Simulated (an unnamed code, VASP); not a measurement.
One calculation of Os, two programs

```xyz
1
Lattice="14.0000 0.0000 0.0000 0.0000 14.4000 0.0000 0.0000 0.0000 14.8000" Properties=species:S:1:pos:R:3 pbc="T T T"
Os    7.0000    7.2000    7.4000
```

Alike in both runs: task single point; functional PBE; k mesh 1 × 1 × 1; occupations fermi-dirac, width 0.01 eV; collinear spin.

|  | VASP | unnamed code |
| --- | --- | --- |
| version | VASP 6.6.1 | unnamed code |
| potentials or method | VASP PAW PBE potentials, release 64 (Os) | plane waves (420 eV) with PAW, scalar-relativistic |
| plane-wave cutoff (eV) | 520 | 420 |
| valence electrons in the cell | 8 | 16 |

The unnamed code gave:

```
net moment per atom (μB)                                      : 4.00
size of the moment on the site where the two differ most (μB) : 4.00
```

Task: Which values does VASP return?

Result: net moment per atom (μB): 4.00; size of the moment on the site where the two differ most (μB): 3.69.

Site moments also hang on the region over which each program counts them. VASP's potentials hold 8 valence electrons a cell and the unnamed code's 16, so a difference there can come from the potentials and not from the codes. The unnamed code's warnings: xc potential rough in thin density.

Neither program's run includes spin-orbit coupling.

How long it took:

|  | VASP | unnamed code |
| --- | --- | --- |
| wall time | not given | 85 s |
| run on | 1 core | 4 threads |
| processor | AMD EPYC 9R14 (Zen 4) | Arm Neoverse V1 |
| launch command | `mpirun -np 1 vasp_gam > vasp.out` | `dft run input.yaml --threads 4 --pin off --max-ram 10240MiB --backend cpu --events-out ev --progress --plain --runs-dir out` |

Each time is that of a single run on a host shared with other jobs, which can slow it. A time includes anything else that the run computed. The unnamed code was a development build.
